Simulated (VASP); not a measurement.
Input of a VASP 6.6.1 run:

The input INCAR:

```
PREC = Accurate
ENCUT = 500
EDIFF = 1E-6
ISMEAR = -1
SIGMA = 0.1
LREAL = F
LASPH = T
NELM = 120
ALGO = Normal
ISIF = 2
LWAVE = F
LCHARG = F
GGA = PE
NBANDS = 11
GGA_COMPAT = F
```

File KPOINTS:

```
regular mesh
0
Gamma
  5 5 5
```

File POSCAR:

```
BAs
1.0
    0.0000000000      2.3885000000      2.3885000000
    2.3885000000      0.0000000000      2.3885000000
    2.3885000000      2.3885000000      0.0000000000
B As
1 1
Direct
   -0.0246751181     -0.0066016671     -0.0169094436
    0.2283949757      0.2492771840      0.2370032468
```

Potentials or basis: VASP PAW PBE potentials, release 64 (B, As).

Command:

```console
$ cat potpaw_PBE.64/B/POTCAR potpaw_PBE.64/As/POTCAR > POTCAR
$ mpirun -np 1 vasp_std > vasp.out
```

**Question.** Estimate the band gap on the k mesh.

**Answer.** 0.87 eV, indirect (least direct gap 2.76 eV).

**Question.** What does it give for the largest force?

**Answer.** 0.574 eV/Å.

**Question.** Predict the pressure.

**Answer.** 3.7 GPa.

Forces in eV/Å, atoms in the order of the input:
```
B    0.380  0.259  0.344
As  -0.380 -0.259 -0.344
```

Caveat: the k points lie up to 0.46 Å⁻¹ apart. A k mesh can miss the band edges.

The PBE single point behind this (2 atoms in its input) needed 12 s on one MPI rank of Intel Xeon 6975P-C. The host was shared, so the time is rough.
